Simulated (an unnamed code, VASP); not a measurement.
# Ta in VASP and in the unnamed code

The input INCAR:

```
SYSTEM = Ta
PREC     = Accurate       ! precision mode
ENCUT    = 520            ! plane-wave cutoff, eV
EDIFF    = 1E-6           ! SCF threshold, eV
ISMEAR   = 0              ! smearing method
SIGMA    = 0.1            ! smearing width, eV
LREAL    = .FALSE.        ! projectors in reciprocal space
LASPH    = .TRUE.         ! aspherical terms in the spheres
NELM     = 100            ! most SCF steps
ALGO     = Normal         ! electronic algorithm
ISIF     = 2              ! what is computed and relaxed
LWAVE    = .FALSE.        ! write WAVECAR
LCHARG   = .FALSE.        ! write CHGCAR
GGA      = PE             ! functional
NBANDS   = 12             ! bands
```

The input KPOINTS:

```
Automatic mesh
0
G
  6 6 6
  0 0 0
```

File POSCAR:

```
Ta
1.0
    2.7574346482      0.0000000000      0.0000000000
    0.0000000000      2.7574346482      0.0000000000
    0.0000000000      0.0000000000      2.8252557201
Ta
1
Direct
    0.0000000000      0.0000000000      0.0000000000
```

Input for the unnamed code:

```yaml
crystal:
  lattice:
    - [2.7574346482, 0.0, 0.0]
    - [0.0, 2.7574346482, 0.0]
    - [0.0, 0.0, 2.8252557201]
  atoms:
    - { symbol: Ta, position: [0.0, 0.0, 0.0] }
basis:
  ecutwfc: 420
kpoints:
  mp_grid: { grid: [6, 6, 6] }
hamiltonian:
  xc: pbe
scf:
  occupations: { method: gaussian, width: 0.1 }
  lower_state_search: "off"
output:
  forces: true
  stress: true
  eigenvalues: true
```

Alike in both runs: task single point; functional PBE; k mesh 6 × 6 × 6; occupations gaussian, width 0.1 eV; no spin polarisation.

|  | VASP | unnamed code |
| --- | --- | --- |
| version | VASP 6.6.1 | unnamed code |
| potentials or method | VASP PAW PBE potentials, release 64 (Ta_pv) | scalar-relativistic, plane waves, PAW |
| plane-wave cutoff (eV) | 520 | 420 |
| valence electrons in the cell | 11 | 13 |

|  | VASP | unnamed code | unnamed code less VASP |
| --- | --- | --- | --- |
| gap on the k mesh at the Fermi level (eV) | none | none | - |
| pressure (GPa) | -4.0 | -4.1 | -0.04 |
| traceless stress, the component that is largest in VASP (GPa) | -3.45 | -3.43 | +0.017 |

A gap of «none» marks a metal or a gap that the smearing closes. VASP's potentials hold 11 valence electrons a cell and the unnamed code's 13, so a difference there can come from the potentials and not from the codes.

The k mesh is coarse, so the values compare programs but aren't converged. Spin-orbit coupling is off throughout.
